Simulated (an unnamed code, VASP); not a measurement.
Na3SBr in VASP and in the unnamed code

The input POSCAR:

```
Na3SBr
1.0
    5.2163600203      0.0000000000      0.0000000000
    0.0000000000      5.2163600203      0.0000000000
    0.0000000000      0.0000000000      5.2163600203
Br S Na
1 1 3
Direct
    0.0000000000      0.0000000000      0.0000000000
    0.5000000000      0.5000000000      0.5000000000
    0.5000000000      0.5000000000      0.0000000000
    0.5000000000      0.0000000000      0.5000000000
    0.0000000000      0.5000000000      0.5000000000
```

The input INCAR.step1:

```
ALGO = Normal
EDIFF = 1E-4
ENCUT = 520
GGA = PE
ISMEAR = 0
LASPH = True
LCHARG = False
LREAL = False
LWAVE = True
NBANDS = 25
NELM = 60
PREC = Accurate
SIGMA = 0.01
```

File INCAR.step2:

```
ALGO = Normal
EDIFF = 1E-6
ENCUT = 520
ISIF = 2
ISMEAR = 0
ISTART = 1
LASPH = True
LCHARG = False
LMIXTAU = True
LREAL = False
LWAVE = False
METAGGA = R2SCAN
NBANDS = 25
NELM = 60
PREC = Accurate
SIGMA = 0.01
```

The input KPOINTS:

```
k-points
0
Gamma
  4 4 4
```

Input for the unnamed code:

```yaml
crystal:
  lattice:
    - [5.2163600203, 0.0, 0.0]
    - [0.0, 5.2163600203, 0.0]
    - [0.0, 0.0, 5.2163600203]
  atoms:
    - { symbol: Br, position: [0.0, 0.0, 0.0] }
    - { symbol: S, position: [0.5, 0.5, 0.5] }
    - { symbol: Na, position: [0.5, 0.5, 0.0] }
    - { symbol: Na, position: [0.5, 0.0, 0.5] }
    - { symbol: Na, position: [0.0, 0.5, 0.5] }
kpoints:
  mp_grid: { grid: [4, 4, 4] }
hamiltonian:
  xc: r2scan
scf:
  occupations: { method: fixed }
  n_extra_bands: 5
output:
  forces: true
  stress: true
  eigenvalues: true
```

Alike in both runs: task single point; functional r2SCAN; k mesh 4 × 4 × 4; no spin polarisation.

|  | VASP | unnamed code |
| --- | --- | --- |
| version | VASP 6.6.1 | unnamed code |
| potentials or method | VASP PAW PBE potentials, release 64 (Br, S, Na_pv) | plane waves, PAW |
| plane-wave cutoff (eV) | 520 | 500 |
| occupations | gaussian, width 0.01 eV | fixed |
| valence electrons in the cell | 34 | 40 |

|  | VASP | unnamed code | unnamed code less VASP |
| --- | --- | --- | --- |
| gap on the k mesh at the Fermi level (eV) | 3.09 | 3.11 | +0.022 |
| pressure (GPa) | 0.0 | 0.0 | +0.04 |

VASP's potentials were made for PBE, not for r2SCAN. VASP's potentials hold 34 valence electrons a cell and the unnamed code's 40, so a difference there can come from the potentials and not from the codes.

Run times:

- unnamed code: 2.7 s of wall time on 2 threads of an Arm Neoverse V2, started by `dft run input.yaml --threads 2 --pin off --max-ram 3686MiB --backend cpu --events-out ev --progress --plain --runs-dir out`.

Each time is that of a single run on a host shared with other jobs, which can slow it. A time includes anything else that the run computed. The unnamed code was a development build. These times show the scale of the cost.
